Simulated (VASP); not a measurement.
# PrInBr4 (I4/mmm) in VASP: single point with PBE

Aim: the single point of PrInBr4 with PBE.

All numbers are computed with VASP 6.6.1; they aren't measurements. Logs are shortened: lines on timing, memory, paths and dates and some standing lists are left out, and cuts for length are marked.

## (1) The cell of the first run

It takes space group I4/mmm (No. 139, tetragonal). The conventional cell has a = 8.719 Å, b = 8.719 Å, c = 6.022 Å, α = 90.00°, β = 90.00°, γ = 90.00°. Within 4.1 Å of Pr (site symmetry 4/mmm) lie 2 In at 3.01 Å and 8 Br at 4.02 Å. Within 3.5 Å of In (site symmetry 4/mmm) lie 4 Br at 2.66 Å and 2 Pr at 3.01 Å. Br (site symmetry m2m) has 1 In at 2.66 Å and 1 Br at 3.40 Å within 3.5 Å.

The cell was generated, and may not be a known phase.

## (2) Single point, PBE

INCAR reads:

```
PREC = Accurate ; ENCUT = 600
EDIFF = 1E-6 ; ISMEAR = 0
SIGMA = 0.15 ; LREAL = False
LASPH = True ; NELM = 200
ALGO = Normal ; ISIF = 2
LWAVE = False ; LCHARG = False
GGA = PE ; NBANDS = 36
GGA_COMPAT = False ; LMAXMIX = 6
```

KPOINTS reads:

```
Automatic mesh
0
Gamma
  3 3 3
```

POSCAR reads:

```
PrInBr4
1.0
   -4.3595951049      4.3595951049      3.0110706760
    4.3595951049     -4.3595951049      3.0110706760
    4.3595951049      4.3595951049     -3.0110706760
Pr In Br
1 1 4
Direct
    0.5000000000      0.5000000000      0.0000000000
    0.0000000000      0.0000000000      0.0000000000
    0.0000000000      0.3050579572      0.3050579572
    0.0000000000      0.6949420428      0.6949420428
    0.3050579572      0.0000000000      0.3050579572
    0.6949420428      0.0000000000      0.6949420428
```

Potentials or basis: VASP PAW PBE potentials, release 64 (Pr, In_d, Br).

Command:

```console
$ cat potpaw_PBE.64/Pr/POTCAR potpaw_PBE.64/In_d/POTCAR potpaw_PBE.64/Br/POTCAR > POTCAR
$ mpirun -np 1 vasp_std > vasp.out
```

OUTCAR:

```text
PREC = Accurate
   ENCUT = 600
   EDIFF = 1E-6
   ISMEAR = 0
   LREAL = False
   LASPH = True
   NELM = 200
   ISIF = 2
   GGA = PE

 ion  position               nearest neighbor table
   1  0.500  0.500  0.000-   2 3.01   2 3.01
   2  0.000  0.000  0.000-   3 2.66   4 2.66   5 2.66   6 2.66   1 3.01   1 3.01
   3  0.000  0.305  0.305-   2 2.66
   4  0.000  0.695  0.695-   2 2.66
   5  0.305  0.000  0.305-   2 2.66
   6  0.695  0.000  0.695-   2 2.66

  LATTYP: Found a body centered tetragonal cell.
 ALAT       =     8.7191902098
 C/A-ratio  =     0.6906766806

  Lattice vectors:

 A1 = (  -4.3595951049,   4.3595951049,   3.0110706760)
 A2 = (   4.3595951049,  -4.3595951049,   3.0110706760)
 A3 = (   4.3595951049,   4.3595951049,  -3.0110706760)

Analysis of symmetry for initial positions (statically):
=====================================================================
 Subroutine PRICEL returns:
 Original cell was already a primitive cell.

 Routine SETGRP: Setting up the symmetry group for a
 body centered tetragonal supercell.

 Subroutine GETGRP returns: Found 16 space group operations
 (whereof 16 operations were pure point group operations)
 out of a pool of 16 trial point group operations.

The static configuration has the point symmetry D_4h.

Analysis of symmetry for dynamics (positions and initial velocities):
=====================================================================
 Subroutine PRICEL returns:
 Original cell was already a primitive cell.

 Routine SETGRP: Setting up the symmetry group for a
 body centered tetragonal supercell.

 Subroutine GETGRP returns: Found 16 space group operations
 (whereof 16 operations were pure point group operations)
 out of a pool of 16 trial point group operations.

The dynamic configuration has the point symmetry D_4h.

 Subroutine INISYM returns: Found 16 space group operations
 (whereof 16 operations are pure point group operations),
 and found     1 'primitive' translations

----------------------------------------------------------------------------------------

                                     Primitive cell

  volume of cell :     228.9145

  direct lattice vectors                    reciprocal lattice vectors
    -4.359595105  4.359595105  3.011070676     0.000000000  0.114689550  0.166053890
     4.359595105 -4.359595105  3.011070676     0.114689550  0.000000000  0.166053890
     4.359595105  4.359595105 -3.011070676     0.114689550  0.114689550  0.000000000

  length of vectors
     6.861390936  6.861390936  6.861390936     0.201810771  0.201810771  0.162195517

  position of ions in fractional coordinates (direct lattice)
     0.500000000  0.500000000  0.000000000
     0.000000000  0.000000000  0.000000000
     0.000000000  0.305057957  0.305057957
     0.000000000  0.694942043  0.694942043
     0.305057957  0.000000000  0.305057957
     0.694942043  0.000000000  0.694942043

  ion indices of the primitive-cell ions
   primitive index   ion index
                 1           1
                 2           2
                 3           3
                 4           4
                 5           5
                 6           6

----------------------------------------------------------------------------------------

 KPOINTS: Automatic mesh

Automatic generation of k-mesh.
 Grid dimensions read from file:
 generate k-points for:    3    3    3

 Generating k-lattice:

  Cartesian coordinates                     Fractional coordinates (reciprocal lattice)
     0.000000000  0.038229850  0.055351297     0.333333333  0.000000000  0.000000000
     0.038229850  0.000000000  0.055351297     0.000000000  0.333333333  0.000000000
     0.038229850  0.038229850  0.000000000     0.000000000  0.000000000  0.333333333

  Length of vectors
     0.067270257  0.067270257  0.054065172

  Shift w.r.t. Gamma in fractional coordinates (k-lattice)
     0.000000000  0.000000000  0.000000000

 Subroutine IBZKPT returns following result:
 ===========================================

 Found      6 irreducible k-points:

 Following reciprocal coordinates:
            Coordinates               Weight
  0.000000  0.000000  0.000000      1.000000
  0.333333  0.000000  0.000000      8.000000
  0.333333  0.333333  0.000000      8.000000
 -0.333333  0.333333  0.000000      4.000000
 -0.333333  0.333333  0.333333      4.000000
 -0.333333 -0.333333  0.333333      2.000000
   k-points           NKPTS =      6   k-points in BZ     NKDIM =      6   number of bands    NBANDS=     36
   number of dos      NEDOS =    301   number of ions     NIONS =      6
   total plane-waves  NPLWV = 175616
   dimension x,y,z NGX =    56 NGY =   56 NGZ =   56
   dimension x,y,z NGXF=   112 NGYF=  112 NGZF=  112
   ions per type =               1   1   4
   NGX,Y,Z   is equivalent  to a cutoff of  13.57, 13.57, 13.57 a.u.
   NGXF,Y,Z  is equivalent  to a cutoff of  27.14, 27.14, 27.14 a.u.
 SYSTEM =  unknown system
   PREC   = accura    normal or accurate (medium, high low for compatibility)
   ISTART =      0    job   : 0-new  1-cont  2-samecut
   ICHARG =      2    charge: 1-file 2-atom 10-const
   ISPIN  =      1    spin polarized calculation?
   LNONCOLLINEAR =      F non collinear calculations
   LSORBIT =      F    spin-orbit coupling
   LASPH  =      T    aspherical Exc in radial PAW
   ENCUT  =  600.0 eV  44.10 Ry    6.64 a.u.  13.70 13.70 13.70*2*pi/ulx,y,z
   NELM   =    200;   NELMIN=  2; NELMDL= -5     # of ELM steps
   EDIFF  = 0.1E-05   stopping-criterion for ELM
   LREAL  =      F    real-space projection
   EDIFFG = 0.1E-04   stopping-criterion for IOM
   NSW    =      0    number of steps for IOM
   IBRION =     -1    ionic relax: 0-MD 1-quasi-New 2-CG
   NFREE  =      0    steps in history (QN), initial steepest desc. (CG)
   ISIF   =      2    stress and relaxation
   ISYM   =      2    0-nonsym 1-usesym 2-fastsym
   POTIM  = 0.5000    time-step for ionic-motion
   TEBEG  =    0.0;   TEEND  =   0.0 temperature during run
   PSTRESS=    0.0 pullay stress
   NELECT =      54.0000    total number of electrons
   NUPDOWN=      -1.0000    fix difference up-down
   EMIN   =  10.00;   EMAX   =-10.00  energy-range for DOS
   EFERMI =   0.00;   METHOD = LEGACY
   ISMEAR =     0;   SIGMA  =   0.15  broadening in eV -4-tet -1-fermi 0-gaus
   EFERMI_NEDOS =   21; number of points for ismear=-14 and -15
   IALGO  =     38    algorithm
   IMIX   =      4    mixing-type and parameters
     AMIX     =   0.40;   BMIX     =  1.00
     AMIX_MAG =   1.60;   BMIX_MAG =  1.00
  volume/ion in A,a.u.               =      38.15       257.47
  Fermi-wavevector in a.u.,A,eV,Ry     =   1.011537  1.911527 13.921571  1.023207
  Thomas-Fermi vector in A             =   2.144592
   LORBIT       =      0    0 simple, 1 ext, 2 COOP (PROOUT), +10 PAW based schemes
   GGA     = PE    functional components
   LHFCALC =     F    Hartree Fock is set to
   AEXX    =    0.0000 exact exchange contribution
   IVDW    =     0    specifies the selected vdW correction
   LEPSILON=     F    determine dielectric tensor
   LRPA    =     F    only Hartree local field effects (RPA)
 non-spin polarized calculation
 Gauss-broadening in eV      SIGMA  =   0.15
  energy-cutoff  :      600.00
  volume of cell :      228.91
 maximum number of plane-waves:      7658
   NGX = 27   NGY = 27   NGZ = 27

 number of electron      53.9999998 magnetization

 Free energy of the ion-electron system (eV)
  ---------------------------------------------------
  ext. energy  EPLUGINS =         0.00000000
  ---------------------------------------------------
  free energy    TOTEN  =       -16.64608269 eV

  energy without entropy =      -16.30635949  energy(sigma->0) =      -16.47622109

 E-fermi :   1.8356     XC(G=0):  -7.7360

 val. band max:        1.8333874842   @ k =  -0.3333   0.3333   0.0000
 cond. band min:       1.8440665333   @ k =   0.0000   0.0000   0.0000
 fundamental gap:      0.0106790491
 Fermi energy:         1.8355656953

 k-point     1 :       0.0000    0.0000    0.0000
  band No.  band energies     occupation
      1     -34.9249      2.00000
      2     -17.1557      2.00000
      3     -17.1557      2.00000
      4     -17.0002      2.00000
      5     -13.3186      2.00000
      6     -13.2781      2.00000
[... 28 lines left out ...]
     35       3.6074      0.00000
     36       3.7306      0.00000

 k-point     2 :       0.3333    0.0000    0.0000
  band No.  band energies     occupation
      1     -34.9242      2.00000
      2     -17.1578      2.00000
      3     -17.1578      2.00000
      4     -17.0699      2.00000
      5     -13.3027      2.00000
      6     -13.2087      2.00000
[... 28 lines left out ...]
     35       3.4911      0.00000
     36       3.5232      0.00000

 k-point     3 :       0.3333    0.3333    0.0000
  band No.  band energies     occupation
      1     -34.9242      2.00000
      2     -17.1582      2.00000
      3     -17.1577      2.00000
      4     -17.0699      2.00000
      5     -13.2940      2.00000
      6     -13.1456      2.00000
[... 28 lines left out ...]
     35       3.4191      0.00000
     36       3.4663      0.00000

 k-point     4 :      -0.3333    0.3333    0.0000
  band No.  band energies     occupation
      1     -34.9250      2.00000
      2     -17.1565      2.00000
      3     -17.1556      2.00000
      4     -17.0003      2.00000
      5     -13.2687      2.00000
      6     -13.2087      2.00000
[... 28 lines left out ...]
     35       3.5869      0.00000
     36       3.6203      0.00000

 k-point     5 :      -0.3333    0.3333    0.3333
  band No.  band energies     occupation
      1     -34.9250      2.00000
      2     -17.1563      2.00000
      3     -17.1563      2.00000
      4     -17.0004      2.00000
      5     -13.3501      2.00000
      6     -13.1622      2.00000
[... 28 lines left out ...]
     35       3.6293      0.00000
     36       3.6970      0.00000

 k-point     6 :      -0.3333   -0.3333    0.3333
  band No.  band energies     occupation
      1     -34.9242      2.00000
      2     -17.1581      2.00000
      3     -17.1581      2.00000
      4     -17.0699      2.00000
      5     -13.3598      2.00000
      6     -13.1838      2.00000
[... 28 lines left out ...]
     35       3.5574      0.00000
     36       3.6319      0.00000

------------------------ aborting loop because EDIFF is reached ----------------------------------------

  FORCE on cell =-STRESS in cart. coord.  units (eV):
  Direction    XX          YY          ZZ          XY          YZ          ZX
  --------------------------------------------------------------------------------------
  -------------------------------------------------------------------------------------
  Total       -0.2154079     -0.2154079      2.9163322      0.0000000      0.0000000      0.0000000
  in kB       -1.5076445     -1.5076445     20.4114715      0.0000000      0.0000000      0.0000000
  external PRESSURE =       5.7987275 kB  Pullay stress =       0.0000000 kB

 VOLUME and BASIS-vectors are now :
 -----------------------------------------------------------------------------
  energy-cutoff  :      600.00
  volume of cell :      228.91
      direct lattice vectors                 reciprocal lattice vectors
    -4.359595105  4.359595105  3.011070676     0.000000000  0.114689550  0.166053890
     4.359595105 -4.359595105  3.011070676     0.114689550  0.000000000  0.166053890
     4.359595105  4.359595105 -3.011070676     0.114689550  0.114689550  0.000000000

 POSITION                                       TOTAL-FORCE (eV/Angst)
 -----------------------------------------------------------------------------------
      0.00000      0.00000      3.01107         0.000000     -0.000000      0.000000
      0.00000      0.00000      0.00000         0.000000     -0.000000     -0.000000
      2.65986      0.00000      0.00000        -0.079529     -0.000000     -0.000000
      6.05933      0.00000      0.00000         0.079529     -0.000000      0.000000
      0.00000      2.65986      0.00000         0.000000     -0.079529     -0.000000
      0.00000      6.05933      0.00000         0.000000      0.079529      0.000000
 -----------------------------------------------------------------------------------
    total drift:                                0.000000      0.000000      0.000000

  FREE ENERGIE OF THE ION-ELECTRON SYSTEM (eV)
  ---------------------------------------------------
  free  energy   TOTEN  =       -16.6460826875 eV

  energy  without entropy=      -16.3063594906  energy(sigma->0) =      -16.47622109
```

Run time: 5.5 min. Hardware: 1 thread of Intel Xeon 8481C, shared host; peak memory 0.47 GiB.

What came out:

- Free energy: -16.6461 eV
- Pressure: 0.6 GPa
- Largest force: 0.080 eV/Å
- Band gap on the k mesh: zero (filled and empty bands overlap)

Forces on the atoms (eV/Å):
```
Pr   0.000  0.000  0.000
In   0.000  0.000  0.000
Br  -0.080  0.000  0.000
Br   0.080  0.000  0.000
Br   0.000 -0.080  0.000
Br   0.000  0.080  0.000
```

Caveat: the k points lie up to 0.42 Å⁻¹ apart; spin-orbit coupling is left out, which moves the levels of the heavy elements; the run has no spin polarisation; semilocal functionals describe open f shells poorly, which spoils levels, moments and volumes. Spin polarisation is off, so any magnetic state and its effect on volume and gap are missing.
